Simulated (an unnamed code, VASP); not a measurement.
## Two plane-wave programs on Hf2H3

```
CELL_PARAMETERS angstrom
4.00754 0.00000 0.00000
0.00000 4.00754 0.00000
0.00000 0.00000 4.00754
ATOMIC_POSITIONS crystal
Hf 0.50000 0.50000 0.50000
Hf 0.00000 0.00000 0.00000
H 0.00000 0.50000 0.50000
H 0.50000 0.00000 0.50000
H 0.50000 0.50000 0.00000
```

Alike in both runs: task relaxation of cell and atoms; functional PBE; k mesh 4 × 4 × 4; occupations gaussian, width 0.1 eV; no spin polarisation.

```csv
,VASP,unnamed code
version,VASP 6.6.1,unnamed code
potentials or method,"VASP PAW PBE potentials, release 64 (Hf_pv, H), cutoff 600 eV","scalar-relativistic, plane waves, PAW"
valence electrons in the cell,23,55
```

```csv
,VASP,unnamed code,unnamed code less VASP
"gap on the k mesh at the Fermi level, each at its own relaxed structure (eV)",none,none,-
relaxed volume (Å³/atom),10.35,10.37,+0.025
relaxed cell length with the largest relative difference (Å),3.726,3.729,+0.0030
```

A gap of «none» marks a metal or a gap that the smearing closes. VASP's potentials hold 23 valence electrons a cell and the unnamed code's 55, so a difference there can come from the potentials and not from the codes.

The k mesh is coarse, so the values compare programs but aren't converged. Spin-orbit coupling is off throughout. Noted on VASP's run: the volume moved by over 15 %.

Cost of the runs:

|  | VASP | unnamed code |
| --- | --- | --- |
| wall time | not given | 17 s |
| run on | 1 core | 1 thread |
| processor | Intel Xeon 8259CL | Intel Xeon at 2.5 GHz (Skylake/Cascade Lake) |
| launch command | `mpirun -np 1 vasp_std > vasp.out` | `dft run input.yaml --threads 1 --pin off --max-ram 2560MiB --backend cpu --events-out ev --progress --plain --runs-dir out` |

Each time is that of a single run on a shared host, so it is rough. The unnamed code's time covers its whole relaxation, of 5 steps. The unnamed code was a development build. These times show the scale of the cost.
